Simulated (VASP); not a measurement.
# SiTeS in VASP: further runs

SiTeS is run at these levels: PBE+D3(BJ); tasks: single point.

All numbers are computed with VASP 6.6.1; they aren't measurements. Logs are shortened: lines on timing, memory, paths and dates and some standing lists are left out, and cuts for length are marked.

## (1) The cell of the first run

The cell holds a slab with vacuum, 3 atoms: a = 3.296 Å, b = 3.296 Å, c = 32.000 Å, α = 90.00°, β = 90.00°, γ = 120.00°.

## (2) Single point, PBE+D3(BJ)

Contents of INCAR:

```
PREC = Accurate
ENCUT = 400
EDIFF = 1E-6
ISMEAR = 0
SIGMA = 0.1
LREAL = F
LASPH = T
NELM = 120
ALGO = Normal
ISIF = 2
LWAVE = F
LCHARG = F
LDIPOL = T
IDIPOL = 3
DIPOL = 0.5 0.5 0.500
GGA = PE
IVDW = 12
NBANDS = 15
GGA_COMPAT = F
NELMDL = -8
```

Contents of KPOINTS:

```
regular mesh
0
Gamma
  9 9 1
```

Contents of POSCAR:

```
SiTeS
1.0
    3.2964999544      0.0000000000      0.0000000000
   -1.6482499772      2.8548527041      0.0000000000
    0.0000000000      0.0000000000     32.0000000000
Si S Te
1 1 1
Direct
    0.0000000000      0.0000000000      0.5093296148
    0.3333333333      0.6666666667      0.5513948050
    0.3333333333      0.6666666667      0.4392755802
```

Potentials or basis: VASP PAW PBE potentials, release 64 (Si, S, Te).

Launch:

```sh
$ cat potpaw_PBE.64/Si/POTCAR potpaw_PBE.64/S/POTCAR potpaw_PBE.64/Te/POTCAR > POTCAR
$ mpirun -np 1 vasp_std > vasp.out
```

OUTCAR:

```text
PREC = Accurate
   ENCUT = 400
   EDIFF = 1E-6
   ISMEAR = 0
   LREAL = F
   LASPH = T
   NELM = 120
   ISIF = 2
   GGA = PE
   IVDW = 12
   NELMDL = -8
 IVDW          = 12

 ion  position               nearest neighbor table
   1  0.000  0.000  0.509-   2 2.33   2 2.33   2 2.33   3 2.94   3 2.94   3 2.94
   2  0.333  0.667  0.551-   1 2.33   1 2.33   1 2.33
   3  0.333  0.667  0.439-   1 2.94   1 2.94   1 2.94

  LATTYP: Found a hexagonal cell.
 ALAT       =     3.2964999544
 C/A-ratio  =     9.7072654156

  Lattice vectors:

 A1 = (   3.2964999544,   0.0000000000,   0.0000000000)
 A2 = (  -1.6482499772,   2.8548527041,   0.0000000000)
 A3 = (   0.0000000000,   0.0000000000,  32.0000000000)

Analysis of symmetry for initial positions (statically):
=====================================================================
 Subroutine PRICEL returns:
 Original cell was already a primitive cell.

 Routine SETGRP: Setting up the symmetry group for a
 hexagonal supercell.

 Subroutine GETGRP returns: Found  6 space group operations
 (whereof  6 operations were pure point group operations)
 out of a pool of 24 trial point group operations.

The static configuration has the point symmetry C_3v.

Analysis of symmetry for dynamics (positions and initial velocities):
=====================================================================
 Subroutine PRICEL returns:
 Original cell was already a primitive cell.

 Routine SETGRP: Setting up the symmetry group for a
 hexagonal supercell.

 Subroutine GETGRP returns: Found  6 space group operations
 (whereof  6 operations were pure point group operations)
 out of a pool of 24 trial point group operations.

The dynamic configuration has the point symmetry C_3v.

 Subroutine INISYM returns: Found  6 space group operations
 (whereof  6 operations are pure point group operations),
 and found     1 'primitive' translations

----------------------------------------------------------------------------------------

                                     Primitive cell

  volume of cell :     301.1527

  direct lattice vectors                    reciprocal lattice vectors
     3.296499954  0.000000000  0.000000000     0.303352044  0.175140384  0.000000000
    -1.648249977  2.854852704  0.000000000     0.000000000  0.350280769  0.000000000
     0.000000000  0.000000000 32.000000000     0.000000000  0.000000000  0.031250000

  length of vectors
     3.296499954  3.296499954 32.000000000     0.350280769  0.350280769  0.031250000

  position of ions in fractional coordinates (direct lattice)
[... 89 lines left out ...]
  volume/ion in A,a.u.               =     100.38       677.43
  Fermi-wavevector in a.u.,A,eV,Ry     =   0.615440  1.163013  5.153434  0.378767
  Thomas-Fermi vector in A             =   1.672811
   LORBIT       =      0    0 simple, 1 ext, 2 COOP (PROOUT), +10 PAW based schemes
   GGA     = PE    functional components
   LHFCALC =     F    Hartree Fock is set to
   AEXX    =    0.0000 exact exchange contribution
   IVDW    =    12    specifies the selected vdW correction
   LEPSILON=     F    determine dielectric tensor
   LRPA    =     F    only Hartree local field effects (RPA)
 non-spin polarized calculation
 Gauss-broadening in eV      SIGMA  =   0.10
  energy-cutoff  :      400.00
  volume of cell :      301.15
 maximum number of plane-waves:      5565
 NGX is ok and might be reduce to    24
   NGX = 11   NGY = 11   NGZ =105

 dipolmoment           0.000000      0.000000     -0.036990 electrons x Angstroem

 number of electron      15.9999995 magnetization

 dipolmoment           0.000000      0.000000      0.022386 electrons x Angstroem

 Free energy of the ion-electron system (eV)
  ---------------------------------------------------
  ext. energy  EPLUGINS =         0.00000000
  ---------------------------------------------------
  free energy    TOTEN  =       -12.43372009 eV

  energy without entropy =      -12.42743082  energy(sigma->0) =      -12.43057546

 E-fermi :  -2.1717     XC(G=0):  -2.4846

 val. band max:       -2.2940061537   @ k =   0.3333   0.1111   0.0000
 cond. band min:      -2.1027267777   @ k =   0.3333  -0.0000   0.0000
 fundamental gap:      0.1912793760
 Fermi energy:        -2.1717400370

 k-point     1 :       0.0000    0.0000    0.0000
  band No.  band energies     occupation
      1     -17.8553      2.00000
      2     -15.3955      2.00000
      3      -9.9882      2.00000
      4      -5.8933      2.00000
      5      -3.9779      2.00000
      6      -3.9779      2.00000
      7      -1.2987      0.00000
      8       0.7257      0.00000
      9       0.7257      0.00000
     10       1.0236      0.00000
     11       1.7667      0.00000
     12       1.7667      0.00000
     13       2.1628      0.00000
     14       2.4128      0.00000
[... 185 lines left out ...]
      2     -12.0324      2.00000
      3     -10.6787      2.00000
      4      -8.4909      2.00000
      5      -7.0991      2.00000
      6      -6.4656      2.00000
      7      -6.1401      2.00000
      8      -3.0069      2.00000
      9      -2.9030      2.00000
     10      -1.3085      0.00000
     11       2.3990      0.00000
     12       3.4084      0.00000
     13       4.2617      0.00000
     14       5.9600      0.00000
     15       5.9952      0.00000

------------------------ aborting loop because EDIFF is reached ----------------------------------------

 vacuum level on the upper side and lower side of the slab       (xc-potential included)         0.203        -0.220

 Edisp (eV)   -0.89840

 E8    (eV) :    -0.3939

  FORCE on cell =-STRESS in cart. coord.  units (eV):
  Direction    XX          YY          ZZ          XY          YZ          ZX
  --------------------------------------------------------------------------------------
  -------------------------------------------------------------------------------------
  Total      -0.05085    -0.05085    -0.04320    -0.00000    -0.00000     0.00000
  in kB      -0.27055    -0.27055    -0.22985    -0.00000    -0.00000     0.00000
  external pressure =       -0.26 kB  Pullay stress =        0.00 kB

 VOLUME and BASIS-vectors are now :
 -----------------------------------------------------------------------------
  energy-cutoff  :      400.00
  volume of cell :      301.15
      direct lattice vectors                 reciprocal lattice vectors
     3.296499954  0.000000000  0.000000000     0.303352044  0.175140384  0.000000000
    -1.648249977  2.854852704  0.000000000     0.000000000  0.350280769  0.000000000
     0.000000000  0.000000000 32.000000000     0.000000000  0.000000000  0.031250000

 POSITION                                       TOTAL-FORCE (eV/Angst)
 -----------------------------------------------------------------------------------
      0.00000      0.00000     16.29855        -0.000000      0.000000      0.037637
     -0.00000      1.90324     17.64463        -0.000000     -0.000000     -0.031435
     -0.00000      1.90324     14.05682         0.000000      0.000000     -0.006201
 -----------------------------------------------------------------------------------
    total drift:                                0.000000     -0.000000      0.000151

  FREE ENERGIE OF THE ION-ELECTRON SYSTEM (eV)
  ---------------------------------------------------
  free  energy   TOTEN  =       -13.3321211527 eV

  energy  without entropy=      -13.3258318756  energy(sigma->0) =      -13.32897651

 vacuum level on the upper side and lower side of the slab         2.766         2.335
```

Run time: 97 s. Hardware: 1 thread of Intel Xeon 8481C, shared host; peak memory 0.36 GiB.

What came out:

```
Free energy                : -13.3321 eV
Largest force              : 0.038 eV/Å
Band gap on the k mesh     : zero (bands 8 and 9 overlap by 3.63 eV)
Dispersion energy per atom : -0.299 eV
```

Forces on the atoms (eV/Å):
```
Si   0.000  0.000  0.038
S    0.000  0.000 -0.031
Te   0.000  0.000 -0.006
```

Caveat: spin-orbit coupling is left out, which moves the levels of the heavy elements.

## (3) Single point, PBE+D3(BJ) (biaxial strain -0.020, then relaxed in part)

Contents of INCAR:

```
ALGO     = Normal         # electronic algorithm
DIPOL    = 0.5 0.5 0.500
EDIFF    = 1E-6           # SCF threshold, eV
ENCUT    = 400            # plane-wave cutoff, eV
GGA      = PE             # functional
GGA_COMPAT= False        
IDIPOL   = 3            
ISIF     = 2              # what is computed and relaxed
ISMEAR   = 0              # smearing method
IVDW     = 12             # dispersion correction
LASPH    = True           # aspherical terms in the spheres
LCHARG   = True           # write CHGCAR
LDIPOL   = True         
LELF     = True           # ELF
LREAL    = False          # projectors in reciprocal space
LVACPOTAV= True         
LVHAR    = True         
LWAVE    = False          # write WAVECAR
NBANDS   = 15             # bands
NELM     = 120            # most SCF steps
NELMDL   = -8           
PREC     = Accurate       # precision mode
SIGMA    = 0.1            # smearing width, eV
```

Contents of KPOINTS:

```
k-points
0
Gamma
  15 15 1
```

Contents of POSCAR:

```
SiTeS
1.0
    3.2299468408      0.0000000000      0.0000000000
   -1.6149734204      2.7972160170      0.0000000000
    0.0000000000      0.0000000000     32.0000000000
Si S Te
1 1 1
Direct
    0.0000000000      0.0000000000      0.5097791993
    0.3333333333      0.6666666667      0.5519796441
    0.3333333333      0.6666666667      0.4382411566
```

Potentials or basis: VASP PAW PBE potentials, release 64 (Si, S, Te).

Launch:

```sh
$ cat potpaw_PBE.64/Si/POTCAR potpaw_PBE.64/S/POTCAR potpaw_PBE.64/Te/POTCAR > POTCAR
$ mpirun -np 1 vasp_std > vasp.out
```

OUTCAR:

```text
EDIFF = 1E-6
   ENCUT = 400
   GGA = PE
   ISIF = 2
   ISMEAR = 0
   IVDW = 12
   LASPH = True
   LREAL = False
   NELM = 120
   NELMDL = -8
   PREC = Accurate
 IVDW          = 12

 ion  position               nearest neighbor table
   1  0.000  0.000  0.510-   2 2.30   2 2.30   2 2.30   3 2.95   3 2.95   3 2.95
   2  0.333  0.667  0.552-   1 2.30   1 2.30   1 2.30
   3  0.333  0.667  0.438-   1 2.95   1 2.95   1 2.95

  LATTYP: Found a hexagonal cell.
 ALAT       =     3.2299468408
 C/A-ratio  =     9.9072837967

  Lattice vectors:

[... 632 lines left out ...]
  FORCE on cell =-STRESS in cart. coord.  units (eV):
  Direction    XX          YY          ZZ          XY          YZ          ZX
  --------------------------------------------------------------------------------------
  -------------------------------------------------------------------------------------
  Total       1.68502     1.68502    -0.05158     0.00000     0.00000     0.00000
  in kB       9.33779     9.33779    -0.28583     0.00000     0.00000     0.00000
  external pressure =        6.13 kB  Pullay stress =        0.00 kB

 VOLUME and BASIS-vectors are now :
 -----------------------------------------------------------------------------
  energy-cutoff  :      400.00
  volume of cell :      289.12
      direct lattice vectors                 reciprocal lattice vectors
     3.229946841  0.000000000  0.000000000     0.309602619  0.178749155  0.000000000
    -1.614973420  2.797216017  0.000000000     0.000000000  0.357498310  0.000000000
     0.000000000  0.000000000 32.000000000     0.000000000  0.000000000  0.031250000

 POSITION                                       TOTAL-FORCE (eV/Angst)
 -----------------------------------------------------------------------------------
      0.00000      0.00000     16.31293        -0.000000      0.000000      0.040949
     -0.00000      1.86481     17.66335         0.000000     -0.000000     -0.035680
     -0.00000      1.86481     14.02372        -0.000000      0.000000     -0.005268
 -----------------------------------------------------------------------------------
    total drift:                                0.000000     -0.000000      0.000271

  FREE ENERGIE OF THE ION-ELECTRON SYSTEM (eV)
  ---------------------------------------------------
  free  energy   TOTEN  =       -13.2961849149 eV

  energy  without entropy=      -13.2943515496  energy(sigma->0) =      -13.29526823

 vacuum level on the upper side and lower side of the slab         2.864         2.426
```

OSZICAR:

```text
N       E                     dE             d eps       ncg     rms          rms(c)
DAV:   1     0.106636118895E+03    0.10664E+03   -0.40821E+03   810   0.592E+02
DAV:   2    -0.990548360962E+00   -0.10763E+03   -0.97795E+02  1346   0.123E+02
DAV:   3    -0.122380360736E+02   -0.11247E+02   -0.11069E+02  1111   0.500E+01
[... 18 lines left out ...]
DAV:  22    -0.123667144145E+02   -0.23690E-04   -0.59277E-07   977   0.377E-03    0.191E-03
DAV:  23    -0.123667235314E+02   -0.91169E-05   -0.19994E-07   941   0.198E-03    0.386E-03
DAV:  24    -0.123667265131E+02   -0.29816E-05   -0.29785E-08   957   0.984E-04    0.178E-03
DAV:  25    -0.123667303164E+02   -0.38033E-05   -0.80756E-08   869   0.100E-03    0.363E-04
DAV:  26    -0.123667307150E+02   -0.39862E-06   -0.61235E-09   917   0.374E-04
   1 F= -.13296185E+02 E0= -.13295268E+02  d E =-.183337E-02
```

Wall time 3.5 min (1 thread of Intel Xeon (Emerald Rapids), shared host); peak memory 0.38 GiB.

Results:

| Item | Value |
| --- | --- |
| Free energy | -13.2962 eV |
| Largest force | 0.041 eV/Å |
| Band gap on the k mesh | zero (bands 8 and 9 overlap by 4.26 eV) |
| Dispersion energy per atom | -0.310 eV |

Forces in eV/Å, atoms in the order of the input:
```
Si   0.000  0.000  0.041
S    0.000  0.000 -0.036
Te   0.000  0.000 -0.005
```

Caveat: the cell differs from its parent crystal (biaxial strain -0.020, then relaxed in part); spin-orbit coupling is left out, which moves the levels of the heavy elements.

The gap in the log of VASP goes by the Fermi energy; the results here count the filled bands.